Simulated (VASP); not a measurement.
A run of VASP 6.6.1 is set up as follows.

File POSCAR:

```
CsPbCl3
1.0
    5.6770718315      0.0000000000      0.0000000000
    0.0000000000      5.6770718315      0.0000000000
    0.0000000000      0.0000000000      5.6770718315
Cs Pb Cl
1 1 3
Direct
    0.0000000000      0.0000000000      0.0000000000
    0.5000000000      0.5000000000      0.5000000000
    0.5000000000      0.5000000000      0.0000000000
    0.5000000000      0.0000000000      0.5000000000
    0.0000000000      0.5000000000      0.5000000000
```

The input INCAR.step1:

```
SYSTEM = CsPbCl3
  ALGO = Normal
  EDIFF = 1E-4
  ENCUT = 520
  GGA = PE
  ISMEAR = 0
  LASPH = .True.
  LCHARG = .False.
  LREAL = .False.
  LWAVE = .True.
  NBANDS = 30
  NELM = 100
  PREC = Accurate
  SIGMA = 0.01
```

INCAR.step2

```
SYSTEM = CsPbCl3
  ALGO = Normal
  EDIFF = 1E-6
  ENCUT = 520
  ISIF = 2
  ISMEAR = 0
  ISTART = 1
  LASPH = .True.
  LCHARG = .False.
  LMIXTAU = .True.
  LREAL = .False.
  LWAVE = .False.
  METAGGA = R2SCAN
  NBANDS = 30
  NELM = 100
  PREC = Accurate
  SIGMA = 0.01
```

Contents of KPOINTS:

```
k-points
0
Gamma
  4 4 4
  0 0 0
```

Potentials or basis: VASP PAW PBE potentials, release 64 (Cs_sv, Pb_d, Cl).

The run is started by

```bash
$ cat potpaw_PBE.64/Cs_sv/POTCAR potpaw_PBE.64/Pb_d/POTCAR potpaw_PBE.64/Cl/POTCAR > POTCAR
$ cp INCAR.step1 INCAR
$ mpirun -np 1 vasp_std > vasp.out
$ cp INCAR.step2 INCAR
$ mpirun -np 1 vasp_std > vasp.out
```

Task: What does it give for the pressure?

Result: 0.0 GPa.

Task: What does it give for the band gap on the k mesh?

Result: 2.48 eV.

Caveat: the PAW data sets were made with another functional, which shifts forces and pressure a little; spin-orbit coupling is left out, which moves the levels of the heavy elements. A k mesh can miss the band edges.

The r2SCAN single point behind this (5 atoms in its input) needed 98 s on one MPI rank of Intel Xeon 8481C. The host was shared with other jobs, which can slow a run.
